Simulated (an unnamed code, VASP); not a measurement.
# One calculation of Sr, two programs

INCAR

```
SYSTEM = Sr
ALGO = Normal
EDIFF = 1E-6
ENCUT = 500
GGA = CA
GGA_COMPAT = .FALSE.
ISIF = 2
ISMEAR = -1
LASPH = .TRUE.
LCHARG = .TRUE.
LELF = .TRUE.
LREAL = .FALSE.
LVHAR = .TRUE.
LWAVE = .FALSE.
NBANDS = 11
NELM = 120
PREC = Accurate
SIGMA = 0.2
```

File KPOINTS:

```
k-points
0
G
  9 9 9
  0 0 0
```

File POSCAR:

```
Sr
1.0
    0.0000000000      2.9028949114      2.9028949114
    2.9028949114      0.0000000000      2.9028949114
    2.9028949114      2.9028949114      0.0000000000
Sr
1
Direct
    0.0000000000      0.0000000000      0.0000000000
```

Input for the unnamed code:

```yaml
crystal:
  lattice:
    - [0.0, 2.9028949114, 2.9028949114]
    - [2.9028949114, 0.0, 2.9028949114]
    - [2.9028949114, 2.9028949114, 0.0]
  atoms:
    - { symbol: Sr, position: [0.0, 0.0, 0.0] }
hamiltonian:
  xc: lda
  pseudopotentials:
    kind: paw
    paw:
      Sr: "pseudopotentials/Sr.paw"
basis:
  ecutwfc: 420
  fft_grid_basis: typed
kpoints:
  mp_grid: { grid: [9, 9, 9], shift: [0, 0, 0] }
magnetization:
  spin_polarized: false
scf:
  occupations: { method: fermi_dirac, width: 0.2 }
  lower_state_search: "off"
output:
  stress: true
```

Alike in both runs: task single point; functional LDA; k mesh 9 × 9 × 9; occupations fermi-dirac, width 0.2 eV; no spin polarisation.

|  | VASP | unnamed code |
| --- | --- | --- |
| version | VASP 6.6.1 | unnamed code |
| potentials or method | VASP PAW LDA potentials, release 64 (Sr_sv), cutoff 500 eV | plane waves (420 eV) with PAW, scalar-relativistic |
| valence electrons in the cell | 10 | 10 |

```tsv
	VASP	unnamed code	unnamed code less VASP
pressure (GPa)	0.0	0.0	+0.01
```

LDA's correlation is that of Perdew and Zunger in VASP and of Perdew and Wang (1992) in the unnamed code.

How long it took:

- unnamed code: 0.68 s of wall time on 2 threads of an Arm Neoverse V1, started by `dft run input.yaml --threads 2 --pin off --max-ram 5120MiB --backend cpu --events-out ev --progress --plain --runs-dir out`.

Each run was timed once on a host shared with other jobs, which can slow it. A time includes anything else that the run computed. The unnamed code was a development build.
